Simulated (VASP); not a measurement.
## NiO: single point with PBE+U

NiO:

```
O Ni
1.0
     4.17710    2.08855    2.08855
     2.08855    4.17710    2.08855
     2.08855    2.08855    4.17710
O Ni
2 2
Cartesian
  2.0886 2.0886 2.0886
  6.2657 6.2657 6.2657
  0.0000 0.0000 0.0000
  4.1771 4.1771 4.1771
```

```json
{
 "Program": "VASP 6.6.1",
 "Task": "single point",
 "Functional": "PBE",
 "Potentials or basis": "VASP PAW PBE potentials, release 64 (O, Ni_sv_GW)",
 "Cutoff": "700 eV",
 "k mesh": "8 × 8 × 8",
 "Occupations": "fermi-dirac, width 0.03 eV",
 "Spin": "collinear spin, ferromagnetic start",
 "Starting moments": "[0.0, 0.0, 2.0, 2.0] μB",
 "Hubbard terms": "Ni d U = 6.6 eV",
 "Dipole correction": "no",
 "Further INCAR settings": "ALGO = Normal; EDIFF = 1e-06; NBANDS = 36"
}
```

```
Pressure                                              : 10.9 GPa
Band gap on the k mesh                                : 2.38 eV
Net moment                                            : 4.00 μB per cell
Site moments                                          : O +0.17; Ni +1.80 μB
Valence electrons inside the program's atomic spheres : O 5.05; Ni 16.12
```

Levels at points of the mesh, in eV from the valence-band top:
Spin up:
| k point | band 22 | band 23 | band 24 | band 25 | band 26 | band 27 | band 28 | band 29 | band 30 | band 31 |
| --- | --- | --- | --- | --- | --- | --- | --- | --- | --- | --- |
| (0.00, 0.00, 0.00) | -1.71 | -1.71 | -1.71 | 0.00 | 0.00 | 2.38 | 6.35 | 10.92 | 14.66 | 14.66 |
| (0.50, 0.00, 0.00) | -3.22 | -1.94 | -1.94 | -1.36 | -1.36 | 8.24 | 8.24 | 10.47 | 10.47 | 12.24 |
| (0.50, 0.50, 0.00) | -3.10 | -3.10 | -3.04 | 0.00 | 0.00 | 6.35 | 6.72 | 10.92 | 11.61 | 12.13 |
| (0.50, 0.50, 0.50) | -3.13 | -0.76 | -0.76 | -0.76 | -0.76 | 5.18 | 5.18 | 12.68 | 12.68 | 16.77 |
Spin down:
| k point | band 18 | band 19 | band 20 | band 21 | band 22 | band 23 | band 24 | band 25 | band 26 | band 27 |
| --- | --- | --- | --- | --- | --- | --- | --- | --- | --- | --- |
| (0.00, 0.00, 0.00) | -2.06 | -2.06 | -1.39 | -1.39 | -1.39 | 2.73 | 2.92 | 2.92 | 5.32 | 5.32 |
| (0.50, 0.00, 0.00) | -2.68 | -2.26 | -2.26 | -2.22 | -2.22 | 4.30 | 4.30 | 4.31 | 4.31 | 8.77 |
| (0.50, 0.50, 0.00) | -2.80 | -2.80 | -2.08 | -2.06 | -2.06 | 3.45 | 3.92 | 5.32 | 5.32 | 6.54 |
| (0.50, 0.50, 0.50) | -2.37 | -1.93 | -1.93 | -1.93 | -1.93 | 4.18 | 4.18 | 4.18 | 4.18 | 5.51 |

Eigenvalues of the final occupation matrices:
| site | spin | trace | eigenvalues |
| --- | --- | --- | --- |
| site 3 d | 1 | 4.76 | 0.94 0.94 0.94 0.97 0.97 |
| site 3 d | 2 | 2.98 | 0.09 0.09 0.93 0.93 0.93 |
| site 4 d | 1 | 4.76 | 0.94 0.94 0.94 0.97 0.97 |
| site 4 d | 2 | 2.98 | 0.09 0.09 0.93 0.93 0.93 |

It took 13 min on 1 thread of Intel(R) Xeon(R) Platinum 8259CL CPU @ 2.50GHz (Skylake/Cascade Lake), on a shared host, peak memory 0.55 GiB.

Caveat: the cell stands under pressure. A k mesh can miss the band edges.
